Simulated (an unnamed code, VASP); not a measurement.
# One calculation of Bi2Se3, two programs

```xyz
5
Lattice="1.9619 1.1327 9.0629 -1.9619 1.1327 9.0629 0.0000 -2.2654 9.0629" Properties=species:S:1:pos:R:3 pbc="T T T"
Bi    0.0000    0.0000   10.8825
Bi    0.0000    0.0000   16.3062
Se    0.0000    0.0000    0.0000
Se    0.0000    0.0000    5.7542
Se    0.0000    0.0000   21.4345
```

Change from the starting cell: strain -0.050 along x and y, -0.050 along z, atoms carried along.

Alike in both runs: task single point; functional PBEsol; k mesh 12 × 12 × 12; occupations gaussian, width 0.03 eV; no spin polarisation.

|  | VASP | unnamed code |
| --- | --- | --- |
| version | VASP 6.6.1 | unnamed code |
| potentials or method | VASP PAW PBE potentials, release 64 (Bi_d, Se) | scalar-relativistic, plane waves, PAW |
| plane-wave cutoff (eV) | 500 | 420 |
| valence electrons in the cell | 48 | 78 |

VASP gave:

| Property | Result |
| --- | --- |
| gap on the k mesh at the Fermi level (eV) | 0.06 |
| least direct gap on the mesh (eV) | 0.06 |
| pressure (GPa) | 14.0 |
| traceless stress, the component that is largest in VASP (GPa) | -0.10 |
| rms of the force components (eV/Å) | 0.568 |

Question: Estimate the unnamed code's values.

Answer: gap on the k mesh at the Fermi level (eV): 0.06; least direct gap on the mesh (eV): 0.06; pressure (GPa): 13.9; traceless stress, the component that is largest in VASP (GPa): -0.10; rms of the force components (eV/Å): 0.557.

VASP's potentials were made for PBE, not for PBEsol. Atom by atom the forces differ by 0.012 eV/Å (rms over components). With one functional, cell and mesh, what is left measures potentials, basis and numerics. VASP's potentials hold 48 valence electrons a cell and the unnamed code's 78, so a difference there can come from the potentials and not from the codes.

Spin-orbit coupling is off throughout.

Cost of the runs:

- unnamed code: 24 s of wall time on 2 threads of an Intel Xeon Platinum 8259CL (Skylake/Cascade Lake), started by `dft run input.yaml --threads 2 --pin off --max-ram 5120MiB --backend cpu --events-out ev --progress --plain --runs-dir out`.

Each run was timed once on a shared host, so it is rough. A run may also have computed things that aren't shown. The unnamed code was a development build. These times show the scale of the cost.
